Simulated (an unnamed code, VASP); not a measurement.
## One calculation of HfN, two programs

```
Hf N
1.0
     0.00000    2.28569    2.28569
     2.28569    0.00000    2.28569
     2.28569    2.28569    0.00000
Hf N
1 1
Direct
  0.00000 0.00000 0.00000
  0.50000 0.50000 0.50000
```

Change from the starting cell: volume scaled by 1.04.

Alike in both runs: task single point; functional LDA; k mesh 10 × 10 × 10; occupations fermi-dirac, width 0.05 eV; no spin polarisation.

|  | VASP | unnamed code |
| --- | --- | --- |
| version | VASP 6.6.1 | unnamed code |
| potentials or method | VASP PAW LDA potentials, release 64 (Hf_pv, N), cutoff 600 eV | all-electron LAPW, scalar-relativistic |

```csv
,VASP,unnamed code,unnamed code less VASP
gap on the k mesh at the Fermi level (eV),none,none,-
pressure (GPa),-19.1,-17.8,+1.38
```

LDA's correlation is that of Perdew and Zunger in VASP and of Perdew and Wang (1992) in the unnamed code. A gap of «none» marks a metal or a gap that the smearing closes. The unnamed code ran all-electron here, and VASP with PAW potentials.

Spin-orbit coupling is off throughout.

Time and hardware:

- unnamed code: 11 s of wall time on 1 thread of an AMD EPYC 7R13 (Zen 3), started by `dft run input.yaml --threads 1 --pin off --max-ram 3072MiB --backend cpu --events-out ev --progress --plain --runs-dir out`.

Each time is that of a single run on a host shared with other jobs, which can slow it. A time includes anything else that the run computed. The unnamed code was a development build. These times show the scale of the cost.
